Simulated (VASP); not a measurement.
A run of VASP 6.6.1 is set up as follows.

INCAR

```
SYSTEM = W
ALGO = Fast
EDIFF = 1E-7
ENCUT = 520
GGA = CA
ISIF = 2
ISMEAR = 0
LASPH = .TRUE.
LCHARG = .TRUE.
LELF = .TRUE.
LREAL = .FALSE.
LVHAR = .TRUE.
LWAVE = .FALSE.
NBANDS = 13
NELM = 60
PREC = Accurate
SIGMA = 0.15
```

KPOINTS

```
k-points
0
G
  22 22 22
  0 0 0
```

The input POSCAR:

```
W
1.0
    0.0000000000      2.1092358638      1.9029525963
    2.1092358638      0.0000000000      1.9029525963
    2.1092358638      2.1092358638      0.0000000000
W
1
Direct
    0.0000000000      0.0000000000      0.0000000000
```

Potentials or basis: VASP PAW LDA potentials, release 64 (W_sv).

The run is started by

```sh
$ cat potpaw_LDA.64/W_sv/POTCAR > POTCAR
$ mpirun -np 1 vasp_std > vasp.out
```

(1) Estimate the pressure.

(2) Estimate the band gap on the k mesh.

Results:

(1) -19.9 GPa.

(2) zero (bands 7 and 8 overlap by 4.94 eV).

Caveat: the stress differs along the axes, from -35 to -12 GPa; spin-orbit coupling is left out, which moves the levels of the heavy elements.

Timing: the LDA single point behind this took 2 min (wall time) on one MPI rank of Intel Xeon Platinum 8488C (Sapphire Rapids). The host was shared with other jobs, which can slow a run.
